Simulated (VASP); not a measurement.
# PtSe2 in VASP: single point with PBE

Aim: the single point of PtSe2 with PBE.

Program: VASP 6.6.1. These are calculated values, not measurements. Logs are shortened: lines on timing, memory, paths and dates and some standing lists are left out, and cuts for length are marked.

## 1. The cell of the first run

The cell holds a slab with vacuum, 3 atoms: a = 3.749 Å, b = 3.749 Å, c = 24.000 Å, α = 90.00°, β = 90.00°, γ = 120.00°.

## 2. Single point, PBE

INCAR

```
PREC     = Accurate       # precision mode
ENCUT    = 400            # plane-wave cutoff, eV
EDIFF    = 1E-6           # SCF threshold, eV
ISMEAR   = 0              # smearing method
SIGMA    = 0.04           # smearing width, eV
LREAL    = False          # projectors in reciprocal space
LASPH    = True           # aspherical terms in the spheres
NELM     = 120            # most SCF steps
ALGO     = Normal         # electronic algorithm
ISIF     = 2              # what is computed and relaxed
LWAVE    = False          # write WAVECAR
LCHARG   = False          # write CHGCAR
LDIPOL   = True         
IDIPOL   = 3            
DIPOL    = 0.5 0.5 0.629
GGA      = PE             # functional
NBANDS   = 18             # bands
GGA_COMPAT= False        
NELMDL   = -8
```

KPOINTS

```
regular mesh
0
Gamma
  12 12 1
```

POSCAR

```
PtSe2
1.0
    3.7494113301      0.0000000000      0.0000000000
   -1.8747056650      3.2470854611      0.0000000000
    0.0000000000      0.0000000000     24.0000000000
Se Pt
2 1
Direct
    0.0000000000      0.0000000000      0.5754662093
    0.3333333333      0.6666666667      0.6829143249
    0.6666666667      0.3333333333      0.6291277480
```

Potentials or basis: VASP PAW PBE potentials, release 64 (Se, Pt).

Run with:

```bash
$ cat potpaw_PBE.64/Se/POTCAR potpaw_PBE.64/Pt/POTCAR > POTCAR
$ mpirun -np 1 vasp_std > vasp.out
```

OUTCAR:

```text
PREC = Accurate
   ENCUT = 400
   EDIFF = 1E-6
   ISMEAR = 0
   LREAL = False
   LASPH = True
   NELM = 120
   ISIF = 2
   GGA = PE
   NELMDL = -8

 ion  position               nearest neighbor table
   1  0.000  0.000  0.575-   3 2.52   3 2.52   3 2.52
   2  0.333  0.667  0.683-   3 2.52   3 2.52   3 2.52
   3  0.667  0.333  0.629-   1 2.52   1 2.52   1 2.52   2 2.52   2 2.52   2 2.52

  LATTYP: Found a hexagonal cell.
 ALAT       =     3.7494113301
 C/A-ratio  =     6.4010048210

  Lattice vectors:

 A1 = (   3.7494113301,   0.0000000000,   0.0000000000)
 A2 = (  -1.8747056650,   3.2470854611,   0.0000000000)
 A3 = (   0.0000000000,   0.0000000000,  24.0000000000)

Analysis of symmetry for initial positions (statically):
=====================================================================
 Subroutine PRICEL returns:
 Original cell was already a primitive cell.

 Routine SETGRP: Setting up the symmetry group for a
 hexagonal supercell.

 Subroutine GETGRP returns: Found  6 space group operations
 (whereof  6 operations were pure point group operations)
 out of a pool of 24 trial point group operations.

The static configuration has the point symmetry C_3v.

Analysis of symmetry for dynamics (positions and initial velocities):
=====================================================================
 Subroutine PRICEL returns:
 Original cell was already a primitive cell.

 Routine SETGRP: Setting up the symmetry group for a
 hexagonal supercell.

 Subroutine GETGRP returns: Found  6 space group operations
 (whereof  6 operations were pure point group operations)
 out of a pool of 24 trial point group operations.

The dynamic configuration has the point symmetry C_3v.

 Subroutine INISYM returns: Found  6 space group operations
 (whereof  6 operations are pure point group operations),
 and found     1 'primitive' translations

----------------------------------------------------------------------------------------

                                     Primitive cell

  volume of cell :     292.1918

  direct lattice vectors                    reciprocal lattice vectors
     3.749411330  0.000000000  0.000000000     0.266708534  0.153984244  0.000000000
    -1.874705665  3.247085461  0.000000000     0.000000000  0.307968488  0.000000000
     0.000000000  0.000000000 24.000000000     0.000000000  0.000000000  0.041666667

  length of vectors
     3.749411330  3.749411330 24.000000000     0.307968488  0.307968488  0.041666667

  position of ions in fractional coordinates (direct lattice)
     0.000000000  0.000000000  0.575466209
     0.333333333  0.666666667  0.682914325
     0.666666667  0.333333333  0.629127748

  ion indices of the primitive-cell ions
   primitive index   ion index
                 1           1
                 2           2
                 3           3

----------------------------------------------------------------------------------------

 KPOINTS: regular mesh

Automatic generation of k-mesh.
 Grid dimensions read from file:
 generate k-points for:   12   12    1

 Generating k-lattice:

  Cartesian coordinates                     Fractional coordinates (reciprocal lattice)
     0.022225711  0.012832020  0.000000000     0.083333333 -0.000000000  0.000000000
     0.000000000  0.025664041  0.000000000     0.000000000  0.083333333  0.000000000
     0.000000000  0.000000000  0.041666667     0.000000000  0.000000000  1.000000000

  Length of vectors
     0.025664041  0.025664041  0.041666667

  Shift w.r.t. Gamma in fractional coordinates (k-lattice)
     0.000000000  0.000000000  0.000000000

 Subroutine IBZKPT returns following result:
 ===========================================

 Found     19 irreducible k-points:

 Following reciprocal coordinates:
            Coordinates               Weight
  0.000000  0.000000  0.000000      1.000000
  0.083333  0.000000  0.000000      6.000000
  0.166667  0.000000  0.000000      6.000000
  0.250000  0.000000  0.000000      6.000000
  0.333333 -0.000000  0.000000      6.000000
  0.416667  0.000000  0.000000      6.000000
[... 11 lines left out ...]
  0.333333  0.250000  0.000000     12.000000
  0.333333  0.333333  0.000000      2.000000
   k-points           NKPTS =     19   k-points in BZ     NKDIM =     19   number of bands    NBANDS=     18
   number of dos      NEDOS =    301   number of ions     NIONS =      3
   total plane-waves  NPLWV =  92160
   dimension x,y,z NGX =    24 NGY =   24 NGZ =  160
   dimension x,y,z NGXF=    48 NGYF=   48 NGZF=  320
   ions per type =               2   1
   NGX,Y,Z   is equivalent  to a cutoff of  10.64, 10.64, 11.08 a.u.
   NGXF,Y,Z  is equivalent  to a cutoff of  21.28, 21.28, 22.17 a.u.
 SYSTEM =  unknown system
   PREC   = accura    normal or accurate (medium, high low for compatibility)
   ISTART =      0    job   : 0-new  1-cont  2-samecut
   ICHARG =      2    charge: 1-file 2-atom 10-const
   ISPIN  =      1    spin polarized calculation?
   LNONCOLLINEAR =      F non collinear calculations
   LSORBIT =      F    spin-orbit coupling
   LASPH  =      T    aspherical Exc in radial PAW
   ENCUT  =  400.0 eV  29.40 Ry    5.42 a.u.   6.11  6.11 39.14*2*pi/ulx,y,z
   NELM   =    120;   NELMIN=  2; NELMDL= -8     # of ELM steps
   EDIFF  = 0.1E-05   stopping-criterion for ELM
   LREAL  =      F    real-space projection
   EDIFFG = 0.1E-04   stopping-criterion for IOM
   NSW    =      0    number of steps for IOM
   IBRION =     -1    ionic relax: 0-MD 1-quasi-New 2-CG
   NFREE  =      0    steps in history (QN), initial steepest desc. (CG)
   ISIF   =      2    stress and relaxation
   ISYM   =      2    0-nonsym 1-usesym 2-fastsym
   POTIM  = 0.5000    time-step for ionic-motion
   TEBEG  =    0.0;   TEEND  =   0.0 temperature during run
   PSTRESS=    0.0 pullay stress
   NELECT =      22.0000    total number of electrons
   NUPDOWN=      -1.0000    fix difference up-down
   EMIN   =  10.00;   EMAX   =-10.00  energy-range for DOS
   EFERMI =   0.00;   METHOD = LEGACY
   ISMEAR =     0;   SIGMA  =   0.04  broadening in eV -4-tet -1-fermi 0-gaus
   EFERMI_NEDOS =   21; number of points for ismear=-14 and -15
   IALGO  =     38    algorithm
   IMIX   =      4    mixing-type and parameters
     AMIX     =   0.40;   BMIX     =  1.00
     AMIX_MAG =   1.60;   BMIX_MAG =  1.00
  volume/ion in A,a.u.               =      97.40       657.27
  Fermi-wavevector in a.u.,A,eV,Ry     =   0.691289  1.306347  6.501961  0.477881
  Thomas-Fermi vector in A             =   1.772898
   LORBIT       =      0    0 simple, 1 ext, 2 COOP (PROOUT), +10 PAW based schemes
   GGA     = PE    functional components
   LHFCALC =     F    Hartree Fock is set to
   AEXX    =    0.0000 exact exchange contribution
   IVDW    =     0    specifies the selected vdW correction
   LEPSILON=     F    determine dielectric tensor
   LRPA    =     F    only Hartree local field effects (RPA)
 non-spin polarized calculation
 Gauss-broadening in eV      SIGMA  =   0.04
  energy-cutoff  :      400.00
  volume of cell :      292.19
 maximum number of plane-waves:      5364
   NGX = 13   NGY = 13   NGZ = 79

 dipolmoment           0.000000      0.000000      0.000021 electrons x Angstroem

 number of electron      21.9999997 magnetization

 dipolmoment           0.000000      0.000000     -0.000037 electrons x Angstroem

 Free energy of the ion-electron system (eV)
  ---------------------------------------------------
  ext. energy  EPLUGINS =         0.00000000
  ---------------------------------------------------
  free energy    TOTEN  =       -14.29237597 eV

  energy without entropy =      -14.29237597  energy(sigma->0) =      -14.29237597

 E-fermi :  -3.1905     XC(G=0):  -2.7779

 val. band max:       -3.4131687387   @ k =   0.1667   0.1667   0.0000
 cond. band min:      -2.0168690665   @ k =   0.2500   0.0000   0.0000
 fundamental gap:      1.3962996722
 Fermi energy:        -3.1905006766

 k-point     1 :       0.0000    0.0000    0.0000
  band No.  band energies     occupation
      1     -17.4035      2.00000
      2     -15.5513      2.00000
      3      -8.5271      2.00000
      4      -8.5271      2.00000
      5      -8.4052      2.00000
      6      -6.2374      2.00000
[... 10 lines left out ...]
     17       2.3405      0.00000
     18       2.9709      0.00000

 k-point     2 :       0.0833    0.0000    0.0000
  band No.  band energies     occupation
      1     -17.3303      2.00000
      2     -15.5596      2.00000
      3      -8.5328      2.00000
      4      -8.4809      2.00000
      5      -8.3346      2.00000
      6      -6.3403      2.00000
[... 10 lines left out ...]
     17       2.6010      0.00000
     18       3.0953      0.00000

 k-point     3 :       0.1667    0.0000    0.0000
  band No.  band energies     occupation
      1     -17.1200      2.00000
      2     -15.5839      2.00000
      3      -8.5287      2.00000
      4      -8.3565      2.00000
      5      -8.1388      2.00000
      6      -6.7120      2.00000
[... 10 lines left out ...]
     17       2.8652      0.00000
     18       3.4026      0.00000

 k-point     4 :       0.2500    0.0000    0.0000
  band No.  band energies     occupation
      1     -16.8024      2.00000
      2     -15.6216      2.00000
      3      -8.5075      2.00000
      4      -8.2006      2.00000
      5      -7.9405      2.00000
      6      -7.2354      2.00000
[... 270 lines left out ...]
      4      -8.2023      2.00000
      5      -7.8137      2.00000
      6      -7.0429      2.00000
[... 10 lines left out ...]
     17       5.1178      0.00000
     18       5.2141      0.00000

 k-point    18 :       0.3333    0.2500    0.0000
  band No.  band energies     occupation
      1     -15.8301      2.00000
      2     -15.7482      2.00000
      3      -8.8803      2.00000
      4      -8.2245      2.00000
      5      -7.8796      2.00000
      6      -6.8941      2.00000
[... 10 lines left out ...]
     17       5.2071      0.00000
     18       5.6112      0.00000

 k-point    19 :       0.3333    0.3333    0.0000
  band No.  band energies     occupation
      1     -15.7630      2.00000
      2     -15.7569      2.00000
      3      -8.6674      2.00000
      4      -8.2452      2.00000
      5      -8.2419      2.00000
      6      -6.8122      2.00000
[... 10 lines left out ...]
     17       5.3631      0.00000
     18       5.4502      0.00000

------------------------ aborting loop because EDIFF is reached ----------------------------------------

 vacuum level on the upper side and lower side of the slab       (xc-potential included)        -0.008        -0.007

  FORCE on cell =-STRESS in cart. coord.  units (eV):
  Direction    XX          YY          ZZ          XY          YZ          ZX
  --------------------------------------------------------------------------------------
  -------------------------------------------------------------------------------------
  Total        0.3724172      0.3724172      0.4998662      0.0000000      0.0000000      0.0000000
  in kB        2.0420776      2.0420776      2.7409194      0.0000000      0.0000000      0.0000000
  external PRESSURE =       2.2750249 kB  Pullay stress =       0.0000000 kB

 VOLUME and BASIS-vectors are now :
 -----------------------------------------------------------------------------
  energy-cutoff  :      400.00
  volume of cell :      292.19
      direct lattice vectors                 reciprocal lattice vectors
     3.749411330  0.000000000  0.000000000     0.266708534  0.153984244  0.000000000
    -1.874705665  3.247085461  0.000000000     0.000000000  0.307968488  0.000000000
     0.000000000  0.000000000 24.000000000     0.000000000  0.000000000  0.041666667

 POSITION                                       TOTAL-FORCE (eV/Angst)
 -----------------------------------------------------------------------------------
      0.00000      0.00000     13.81119        -0.000000      0.000000     -0.216370
     -0.00000      2.16472     16.38994         0.000000     -0.000000      0.191724
      1.87471      1.08236     15.09907        -0.000000      0.000000      0.024647
 -----------------------------------------------------------------------------------
    total drift:                                0.000000      0.000000     -0.000098

  FREE ENERGIE OF THE ION-ELECTRON SYSTEM (eV)
  ---------------------------------------------------
  free  energy   TOTEN  =       -14.2923759664 eV

  energy  without entropy=      -14.2923759664  energy(sigma->0) =      -14.29237597

 vacuum level on the upper side and lower side of the slab         2.308         2.308
```

Wall time 1.7 min (1 thread of Intel Xeon (Emerald Rapids), shared host); peak memory 0.3 GiB.

What came out:

```yaml
Free_energy: -14.2924 eV
Largest_force: 0.216 eV/Å
Band_gap_on_the_k_mesh: 1.40 eV (least direct gap 1.55 eV)
```

Forces on the atoms (eV/Å):
```
Se   0.000  0.000 -0.216
Se   0.000  0.000  0.192
Pt   0.000  0.000  0.025
```

Caveat: spin-orbit coupling is left out, which moves the levels of the heavy elements.
